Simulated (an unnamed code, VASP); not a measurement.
# Two plane-wave programs on GaN

The input INCAR:

```
SYSTEM = GaN
  PREC = Accurate
  ENCUT = 520
  EDIFF = 1E-7
  ISMEAR = 0
  SIGMA = 0.05
  LREAL = .False.
  LASPH = .True.
  NELM = 80
  ALGO = Normal
  ISIF = 2
  LWAVE = .False.
  LCHARG = .False.
  GGA = PE
  NBANDS = 16
```

The input KPOINTS:

```
regular mesh
0
Gamma
  10 10 10
  0 0 0
```

POSCAR

```
GaN
1.0
    0.0000000000      2.2742384928      2.2742384928
    2.2742384928      0.0000000000      2.2742384928
    2.2742384928      2.2742384928      0.0000000000
Ga N
1 1
Direct
    0.0000000000      0.0000000000      0.0000000000
    0.7005328925      0.7005328925      0.7295100532
```

Input for the unnamed code:

```yaml
crystal:
  lattice:
    - [0.0, 2.2742384928, 2.2742384928]
    - [2.2742384928, 0.0, 2.2742384928]
    - [2.2742384928, 2.2742384928, 0.0]
  atoms:
    - { symbol: Ga, position: [0.0, 0.0, 0.0] }
    - { symbol: "N", position: [0.7005328925, 0.7005328925, 0.7295100532] }
basis:
  ecutwfc: 420
kpoints:
  mp_grid: { grid: [10, 10, 10] }
hamiltonian:
  xc: pbe
scf:
  occupations: { method: gaussian, width: 0.05 }
output:
  forces: true
  stress: true
  eigenvalues: true
```

Alike in both runs: task single point; functional PBE; k mesh 10 × 10 × 10; occupations gaussian, width 0.05 eV; no spin polarisation.

|  | VASP | unnamed code |
| --- | --- | --- |
| version | VASP 6.6.1 | unnamed code |
| potentials or method | VASP PAW PBE potentials, release 64 (Ga_d, N), cutoff 520 eV | scalar-relativistic, plane waves, PAW |
| valence electrons in the cell | 18 | 18 |

VASP gave:

- gap on the k mesh at the Fermi level (eV): 1.21
- least direct gap on the mesh (eV): 1.21
- pressure (GPa): 5.2
- traceless stress, the component that is largest in VASP (GPa): -6.81
- rms of the force components (eV/Å): 1.022

**Question.** Estimate the unnamed code's values.

**Answer.** gap on the k mesh at the Fermi level (eV): 1.21; least direct gap on the mesh (eV): 1.21; pressure (GPa): 5.3; traceless stress, the component that is largest in VASP (GPa): -6.99; rms of the force components (eV/Å): 1.032.

Atom by atom the forces differ by 0.011 eV/Å (rms over components). With one functional, cell and mesh, what is left measures potentials, basis and numerics.

How long it took:

|  | unnamed code | VASP |
| --- | --- | --- |
| wall time | 3.9 s | not given |
| run on | 2 threads | 1 core |
| processor | Arm Neoverse V2 | Intel Xeon 8259CL |
| launch command | `dft run input.yaml --threads 2 --pin off --max-ram 5120MiB --backend cpu --events-out ev --progress --plain --runs-dir out` | `mpirun -np 1 vasp_std > vasp.out` |

Each run was timed once on a host shared with other jobs, which can slow it. A run may also have computed things that aren't shown. The unnamed code was a development build.
